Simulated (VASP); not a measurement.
# Na4H in VASP: notebook

Runs on Na4H. Level: PBE. Tasks: single point.

All numbers are computed with VASP 6.6.1; they aren't measurements. Logs are shortened: lines on timing, memory, paths and dates and some standing lists are left out, and cuts for length are marked.

### Step 1. The cell of the first run

The cell holds a slab with vacuum, 10 atoms: a = 7.267 Å, b = 7.267 Å, c = 20.967 Å, α = 90.00°, β = 90.00°, γ = 109.47°.

### Step 2. Single point, PBE

INCAR reads:

```
SYSTEM = Na4H
PREC = Accurate ; ENCUT = 520
EDIFF = 1E-6 ; ISMEAR = 0
SIGMA = 0.1 ; LREAL = .FALSE.
LASPH = .TRUE. ; NELM = 80
ALGO = Normal ; ISIF = 2
LWAVE = .FALSE. ; LCHARG = .FALSE.
LDIPOL = .TRUE. ; IDIPOL = 3
DIPOL = 0.5 0.5 0.295 ; GGA = PE
NBANDS = 40
```

KPOINTS reads:

```
Automatic mesh
0
G
  4 4 1
  0 0 0
```

POSCAR reads:

```
Na4H
1.0
    7.2665057608      0.0000000000      0.0000000000
   -2.4221685869      6.8509273320      0.0000000000
    0.0000000000      0.0000000000     20.9665385532
Na H
8 2
Direct
    0.2500000000      0.2500000000      0.1907801800
    0.2500000000      0.7500000000      0.1907801800
    0.7500000000      0.2500000000      0.1907801800
    0.7500000000      0.7500000000      0.1907801800
    0.0000000000      0.0000000000      0.3322693699
    0.0000000000      0.5000000000      0.3322693699
    0.5000000000      0.0000000000      0.3322693699
    0.5000000000      0.5000000000      0.3322693699
   -0.0632353452      0.7500000000      0.4300442121
    0.0632353452      0.7500000000      0.4300442121
```

Potentials or basis: VASP PAW PBE potentials, release 64 (Na_pv, H).

Launch:

```console
cat potpaw_PBE.64/Na_pv/POTCAR potpaw_PBE.64/H/POTCAR > POTCAR
mpirun -np 1 vasp_std > vasp.out
```

OUTCAR:

```text
SYSTEM = Na4H
   PREC = Accurate
   ENCUT = 520
   EDIFF = 1E-6
   ISMEAR = 0
   LREAL = .FALSE.
   LASPH = .TRUE.
   NELM = 80
   ISIF = 2
   GGA = PE

 ion  position               nearest neighbor table
   1  0.250  0.250  0.191-
   2  0.250  0.750  0.191-
   3  0.750  0.250  0.191-
   4  0.750  0.750  0.191-
   5  0.000  0.000  0.332-
   6  0.000  0.500  0.332-
   7  0.500  0.000  0.332-
   8  0.500  0.500  0.332-
   9  0.937  0.750  0.430-
  10  0.063  0.750  0.430-

  LATTYP: Found a base centered orthorhombic cell.
 ALAT       =     8.3906381142
 B/A-ratio  =     1.4142135624
 C/A-ratio  =     2.4988014342

  Lattice vectors:

 A1 = (   7.2665057608,   0.0000000000,   0.0000000000)
 A2 = (  -2.4221685869,   6.8509273320,   0.0000000000)
 A3 = (   0.0000000000,   0.0000000000,  20.9665385532)

Analysis of symmetry for initial positions (statically):
=====================================================================
 Subroutine PRICEL returns:
 Original cell was already a primitive cell.

 Routine SETGRP: Setting up the symmetry group for a
 base centered orthorhombic supercell.

 Subroutine GETGRP returns: Found  2 space group operations
 (whereof  1 operations were pure point group operations)
 out of a pool of  8 trial point group operations.

The static configuration has the point symmetry C_1 .
 The point group associated with its full space group is C_2 .

Analysis of symmetry for dynamics (positions and initial velocities):
=====================================================================
 Subroutine PRICEL returns:
 Original cell was already a primitive cell.

 Routine SETGRP: Setting up the symmetry group for a
 base centered orthorhombic supercell.

 Subroutine GETGRP returns: Found  2 space group operations
 (whereof  1 operations were pure point group operations)
 out of a pool of  8 trial point group operations.

The dynamic configuration has the point symmetry C_1 .
 The point group associated with its full space group is C_2 .

 Subroutine INISYM returns: Found  2 space group operations
 (whereof  1 operations are pure point group operations),
 and found     1 'primitive' translations

[... 105 lines left out ...]
   PSTRESS=    0.0 pullay stress
   NELECT =      58.0000    total number of electrons
   NUPDOWN=      -1.0000    fix difference up-down
   EMIN   =  10.00;   EMAX   =-10.00  energy-range for DOS
   EFERMI =   0.00;   METHOD = LEGACY
   ISMEAR =     0;   SIGMA  =   0.10  broadening in eV -4-tet -1-fermi 0-gaus
   EFERMI_NEDOS =   21; number of points for ismear=-14 and -15
   IALGO  =     38    algorithm
   IMIX   =      4    mixing-type and parameters
     AMIX     =   0.40;   BMIX     =  1.00
     AMIX_MAG =   1.60;   BMIX_MAG =  1.00
  volume/ion in A,a.u.               =     104.38       704.37
  Fermi-wavevector in a.u.,A,eV,Ry     =   0.624717  1.180545  5.309970  0.390272
  Thomas-Fermi vector in A             =   1.685372
   LORBIT       =      0    0 simple, 1 ext, 2 COOP (PROOUT), +10 PAW based schemes
   GGA     = PE    functional components
   LHFCALC =     F    Hartree Fock is set to
   AEXX    =    0.0000 exact exchange contribution
   IVDW    =     0    specifies the selected vdW correction
   LEPSILON=     F    determine dielectric tensor
   LRPA    =     F    only Hartree local field effects (RPA)
 non-spin polarized calculation
 Gauss-broadening in eV      SIGMA  =   0.10
  energy-cutoff  :      520.00
  volume of cell :     1043.76
 maximum number of plane-waves:     28122
   NGX = 27   NGY = 27   NGZ = 77

 dipolmoment           0.000000      0.000000      0.000138 electrons x Angstroem

 number of electron      57.9999952 magnetization

 dipolmoment           0.000000      0.000000     -0.041270 electrons x Angstroem

 Free energy of the ion-electron system (eV)
  ---------------------------------------------------
  ext. energy  EPLUGINS =         0.00000000
  ---------------------------------------------------
  free energy    TOTEN  =       -15.52324242 eV

  energy without entropy =      -15.49633002  energy(sigma->0) =      -15.50978622

 E-fermi :  -1.7948     XC(G=0):  -2.6407

 val. band max:       -1.8076847836   @ k =   0.0000   0.5000   0.0000
 cond. band min:      -1.7508339034   @ k =   0.2500   0.0000   0.0000
 fundamental gap:      0.0568508802
 Fermi energy:        -1.7947982926

 k-point     1 :       0.0000    0.0000    0.0000
  band No.  band energies     occupation
      1     -27.1113      2.00000
      2     -27.1017      2.00000
      3     -27.0999      2.00000
      4     -27.0881      2.00000
      5     -27.0845      2.00000
      6     -27.0812      2.00000
[... 419 lines left out ...]
     39       1.2398      0.00000
     40       1.3252      0.00000

------------------------ aborting loop because EDIFF is reached ----------------------------------------

 vacuum level on the upper side and lower side of the slab       (xc-potential included)        -0.078         0.065

  FORCE on cell =-STRESS in cart. coord.  units (eV):
  Direction    XX          YY          ZZ          XY          YZ          ZX
  --------------------------------------------------------------------------------------
  -------------------------------------------------------------------------------------
  Total       -3.2352442     -1.1425013      0.0850273     -0.2321724      0.0000000      0.0000000
  in kB       -4.9661054     -1.7537415      0.1305171     -0.3563851      0.0000000      0.0000000
  external PRESSURE =      -2.1964433 kB  Pullay stress =       0.0000000 kB

 VOLUME and BASIS-vectors are now :
 -----------------------------------------------------------------------------
  energy-cutoff  :      520.00
  volume of cell :     1043.76
      direct lattice vectors                 reciprocal lattice vectors
     7.266505761  0.000000000  0.000000000     0.137617726  0.048655214  0.000000000
    -2.422168587  6.850927332  0.000000000     0.000000000  0.145965641  0.000000000
     0.000000000  0.000000000 20.966538553     0.000000000  0.000000000  0.047695045

 POSITION                                       TOTAL-FORCE (eV/Angst)
 -----------------------------------------------------------------------------------
      1.21108      1.71273      4.00000         0.003943      0.006690      0.011186
      0.00000      5.13820      4.00000         0.014974     -0.000932      0.013636
      4.84434      1.71273      4.00000        -0.003943     -0.006690      0.011186
      3.63325      5.13820      4.00000        -0.014974      0.000932      0.013636
      0.00000      0.00000      6.96654        -0.032672      0.079481     -0.078057
     -1.21108      3.42546      6.96654         0.032672     -0.079481     -0.078057
      3.63325      0.00000      6.96654         0.057863      0.003833     -0.014173
      2.42217      3.42546      6.96654        -0.057863     -0.003833     -0.014173
      4.99038      5.13820      9.01654         2.994032     -0.052765      0.067408
     -1.35713      5.13820      9.01654        -2.994032      0.052765      0.067408
 -----------------------------------------------------------------------------------
    total drift:                               -0.000000     -0.000000     -0.006576

  FREE ENERGIE OF THE ION-ELECTRON SYSTEM (eV)
  ---------------------------------------------------
  free  energy   TOTEN  =       -15.5232424230 eV

  energy  without entropy=      -15.4963300181  energy(sigma->0) =      -15.50978622

 vacuum level on the upper side and lower side of the slab         0.964         1.060
```

Run time: 12 min. Hardware: 1 thread of Intel Xeon Platinum 8488C (Sapphire Rapids), shared host; peak memory 1 GiB.

Results:

```yaml
Free_energy: -15.5232 eV
Largest_force: 2.995 eV/Å
Band_gap_on_the_k_mesh: zero (bands 29 and 30 overlap by 0.71 eV)
```

Forces on the atoms (eV/Å):
```
Na   0.004  0.007  0.011
Na   0.015 -0.001  0.014
Na  -0.004 -0.007  0.011
Na  -0.015  0.001  0.014
Na  -0.033  0.079 -0.078
Na   0.033 -0.079 -0.078
Na   0.058  0.004 -0.014
Na  -0.058 -0.004 -0.014
H    2.994 -0.053  0.067
H   -2.994  0.053  0.067
```

Levels at points of the mesh, in eV from the Fermi level:
```
           k point  band 27  band 28  band 29  band 30  band 31  band 32
(0.00, 0.00, 0.00)    -1.05     0.19     0.35     0.37     0.38     0.82
(0.50, 0.00, 0.00)    -1.94    -0.53    -0.18     0.08     0.16     1.09
(0.00, 0.50, 0.00)    -1.93    -0.43    -0.18    -0.01     0.16     1.07
(0.50, 0.50, 0.00)    -1.68    -0.71    -0.63    -0.27     0.08     0.71
```

### Step 3. Single point, PBE

INCAR reads:

```
  PREC = Accurate
  ENCUT = 520
  EDIFF = 1E-6
  ISMEAR = 0
  SIGMA = 0.1
  LREAL = F
  LASPH = T
  NELM = 80
  ALGO = Normal
  ISIF = 2
  LWAVE = F
  LCHARG = F
  LDIPOL = T
  IDIPOL = 3
  DIPOL = 0.5 0.5 0.304
  GGA = PE
  NBANDS = 40
```

KPOINTS reads:

```
regular mesh
0
Gamma
  4 4 1
```

POSCAR, as its differences from that of step 2:

```diff
@@ -16,3 +16,3 @@
     0.5000000000      0.5000000000      0.3322693699
-   -0.0632353452      0.7500000000      0.4300442121
-    0.0632353452      0.7500000000      0.4300442121
+   -0.0632353452      0.7500000000      0.4753545049
+    0.0632353452      0.7500000000      0.4753545049
```

Potentials or basis: VASP PAW PBE potentials, release 64 (Na_pv, H).

Launch:

```console
cat potpaw_PBE.64/Na_pv/POTCAR potpaw_PBE.64/H/POTCAR > POTCAR
mpirun -np 1 vasp_std > vasp.out
```

OUTCAR:

```text
PREC = Accurate
   ENCUT = 520
   EDIFF = 1E-6
   ISMEAR = 0
   LREAL = F
   LASPH = T
   NELM = 80
   ISIF = 2
   GGA = PE

 ion  position               nearest neighbor table
   1  0.250  0.250  0.191-
   2  0.250  0.750  0.191-
   3  0.750  0.250  0.191-
   4  0.750  0.750  0.191-
   5  0.000  0.000  0.332-
   6  0.000  0.500  0.332-
   7  0.500  0.000  0.332-
   8  0.500  0.500  0.332-
   9  0.937  0.750  0.475-
  10  0.063  0.750  0.475-

  LATTYP: Found a base centered orthorhombic cell.
[... 637 lines left out ...]
  in kB       -6.1398962     -1.7726884      0.3568493     -0.5001985      0.0000000      0.0000000
  external PRESSURE =      -2.5185784 kB  Pullay stress =       0.0000000 kB

 VOLUME and BASIS-vectors are now :
 -----------------------------------------------------------------------------
  energy-cutoff  :      520.00
  volume of cell :     1043.76
      direct lattice vectors                 reciprocal lattice vectors
     7.266505761  0.000000000  0.000000000     0.137617726  0.048655214  0.000000000
    -2.422168587  6.850927332  0.000000000     0.000000000  0.145965641  0.000000000
     0.000000000  0.000000000 20.966538553     0.000000000  0.000000000  0.047695045

 POSITION                                       TOTAL-FORCE (eV/Angst)
 -----------------------------------------------------------------------------------
      1.21108      1.71273      4.00000         0.003271      0.003225     -0.010040
      0.00000      5.13820      4.00000         0.006714      0.000338     -0.004744
      4.84434      1.71273      4.00000        -0.003271     -0.003225     -0.010040
      3.63325      5.13820      4.00000        -0.006714     -0.000338     -0.004744
      0.00000      0.00000      6.96654        -0.009381      0.020161     -0.015595
     -1.21108      3.42546      6.96654         0.009381     -0.020161     -0.015595
      3.63325      0.00000      6.96654         0.016131      0.003088     -0.001324
      2.42217      3.42546      6.96654        -0.016131     -0.003088     -0.001324
      4.99038      5.13820      9.96654         3.432027     -0.006237      0.031704
     -1.35713      5.13820      9.96654        -3.432027      0.006237      0.031704
 -----------------------------------------------------------------------------------
    total drift:                               -0.000000     -0.000000     -0.007469

  FREE ENERGIE OF THE ION-ELECTRON SYSTEM (eV)
  ---------------------------------------------------
  free  energy   TOTEN  =       -15.6183812769 eV

  energy  without entropy=      -15.5897621791  energy(sigma->0) =      -15.60407173

 vacuum level on the upper side and lower side of the slab         0.948         1.012
```

stdout:

```text
POSCAR found type information on POSCAR NaH
 POSCAR found :  2 types and      10 ions
 scaLAPACK will be used
 LDA part: xc-table for (Slater+PW92), standard interpolation
 POSCAR, INCAR and KPOINTS ok, starting setup
 FFT: planning ... GRIDC
 FFT: planning ... GRID_SOFT
 FFT: planning ... GRID
 WAVECAR not read
 entering main loop
```

Wall time 13 min (1 thread of Intel Xeon Platinum 8488C (Sapphire Rapids), shared host); peak memory 1 GiB.

Results:

```
Free energy            : -15.6184 eV
Largest force          : 3.432 eV/Å
Band gap on the k mesh : zero (bands 29 and 30 overlap by 0.76 eV)
```

Forces on the atoms (eV/Å):
```
Na   0.003  0.003 -0.010
Na   0.007  0.000 -0.005
Na  -0.003 -0.003 -0.010
Na  -0.007  0.000 -0.005
Na  -0.009  0.020 -0.016
Na   0.009 -0.020 -0.016
Na   0.016  0.003 -0.001
Na  -0.016 -0.003 -0.001
H    3.432 -0.006  0.032
H   -3.432  0.006  0.032
```

### Step 4. Single point, PBE

INCAR reads:

```
SYSTEM = Na4H
PREC     = Accurate       ! precision mode
ENCUT    = 520            ! plane-wave cutoff, eV
EDIFF    = 1E-6           ! SCF threshold, eV
ISMEAR   = 0              ! smearing method
SIGMA    = 0.1            ! smearing width, eV
LREAL    = .FALSE.        ! projectors in reciprocal space
LASPH    = .TRUE.         ! aspherical terms in the spheres
NELM     = 60             ! most SCF steps
ALGO     = Normal         ! electronic algorithm
ISIF     = 2              ! what is computed and relaxed
LWAVE    = .FALSE.        ! write WAVECAR
LCHARG   = .TRUE.         ! write CHGCAR
LDIPOL   = .TRUE.       
IDIPOL   = 3            
DIPOL    = 0.5 0.5 0.280
GGA      = PE             ! functional
LELF     = .TRUE.         ! ELF
LVHAR    = .TRUE.       
LVACPOTAV= .TRUE.       
NBANDS   = 40             ! bands
```

KPOINTS reads:

```
Automatic mesh
0
G
  4 4 1
  0 0 0
```

POSCAR, as its differences from that of step 3:

```diff
@@ -16,3 +16,3 @@
     0.5000000000      0.5000000000      0.3322693699
-   -0.0632353452      0.7500000000      0.4753545049
-    0.0632353452      0.7500000000      0.4753545049
+   -0.0812632673      0.7500000000      0.3537321401
+    0.0812632673      0.7500000000      0.3537321401
```

Launch:

```console
cat potpaw_PBE.64/Na_pv/POTCAR potpaw_PBE.64/H/POTCAR > POTCAR
mpirun -np 1 vasp_std > vasp.out
```

Wall time 11 min (1 thread of Intel Xeon Platinum 8488C (Sapphire Rapids), shared host); peak memory 1.1 GiB.

The run converged. Its results:

- Free energy: -14.3801 eV
- Largest force: 1.741 eV/Å
- Band gap on the k mesh: zero (bands 29 and 30 overlap by 0.66 eV)

Forces in eV/Å, atoms in the order of the input:
```
Na   0.032  0.009  0.021
Na   0.037  0.022 -0.010
Na  -0.032 -0.009  0.021
Na  -0.037 -0.022 -0.010
Na  -0.070  1.437 -0.376
Na   0.070 -1.437 -0.376
Na  -0.050 -0.079  0.018
Na   0.050  0.079  0.018
H    0.904 -1.447  0.346
H   -0.904  1.447  0.346
```

Levels at points of the mesh, in eV from the Fermi level:
```
           k point  band 25  band 26  band 27  band 28  band 29  band 30  band 31  band 32  band 33  band 34
(0.00, 0.00, 0.00)    -6.53    -2.44    -0.78    -0.44     0.44     0.46     0.69     0.93     1.13     1.43
(0.50, 0.00, 0.00)    -6.51    -2.03    -1.56    -0.59    -0.03     0.11     0.76     1.11     1.53     1.54
(0.00, 0.50, 0.00)    -6.51    -1.91    -1.53    -0.54    -0.30     0.04     0.80     0.89     1.52     1.56
(0.50, 0.50, 0.00)    -6.50    -1.77    -1.35    -0.80    -0.43    -0.22     0.51     0.68     1.62     1.73
```

### Step 5. Overview

```tsv
cell	gap on the mesh (eV)	largest force (eV/Å)
as given, atomic positions A	none	3.00
as given, atomic positions B	none	3.43
as given, atomic positions C	none	1.74
```

Alike in all rows: task single point; level PBE; potentials or basis VASP PAW PBE potentials, release 64 (Na_pv, H); no spin polarisation; k mesh 4 × 4 × 1; cutoff (eV) 520; smearing gaussian 0.1 eV.

Total energies depend on the potentials used, so only differences within one code and one set of settings carry meaning.

The gap in the log of VASP goes by the Fermi energy; the results here count the filled bands.